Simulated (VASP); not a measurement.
Set up this calculation in VASP 6.6.1, as the native input.

```yaml
Task: single point
Functional: PBE
Potentials_or_basis: VASP PAW PBE potentials, release 64 (Th, O, C)
Cutoff: 520 eV
k_mesh: 1 × 1 × 1
Occupations: gaussian, width 0.01 eV
Spin: no spin polarisation
Dipole_correction: no
Further_INCAR_settings: ALGO = Fast; EDIFF = 1e-06; NBANDS = 43
```

The structure of ThO6C4 lies in POSCAR:

```
ThC4O6
1.0
   16.9600000000      0.0000000000      0.0000000000
    0.0000000000     16.9400000000      0.0000000000
    0.0000000000      0.0000000000     12.3600000000
Th O C
1 6 4
Direct
    0.4954056600      0.5040856000      0.4999741100
    0.4559410400      0.5433187700      0.6358705500
    0.4559410400      0.5433187700      0.3640776700
    0.7347211100      0.5494557300      0.4999741100
    0.5122676900      0.7343884300      0.4999741100
    0.2653301900      0.4849380200      0.4999741100
    0.4464516500      0.2656434500      0.4999741100
    0.6706468200      0.5323813500      0.4999741100
    0.5255277100      0.6692396700      0.4999741100
    0.3306090800      0.4726989400      0.4999741100
    0.4654946900      0.3292231400      0.4999741100
```

These files were run (other wordings do the same):

INCAR

```
PREC = Accurate
ENCUT = 520
EDIFF = 1E-6
ISMEAR = 0
SIGMA = 0.01
LREAL = False
LASPH = True
NELM = 100
ALGO = Fast
ISIF = 2
LWAVE = False
LCHARG = False
GGA = PE
NBANDS = 43
```

KPOINTS

```
Automatic mesh
0
Gamma
  1 1 1
```

Potentials or basis: VASP PAW PBE potentials, release 64 (Th, O, C).

The run is started by

```bash
$ cat potpaw_PBE.64/Th/POTCAR potpaw_PBE.64/O/POTCAR potpaw_PBE.64/C/POTCAR > POTCAR
$ mpirun -np 1 vasp_gam > vasp.out
```

It gave:

```json
{"Largest force": "2.229 eV/Å", "Gap between the frontier levels": "1.44 eV"}
```

Caveat: spin-orbit coupling is left out, which moves the levels of the heavy elements.

Wall time 19 min on 1 thread of AMD EPYC 7R43 64-Core Processor (Zen 3), with other jobs on the host, peak memory 2.5 GiB.
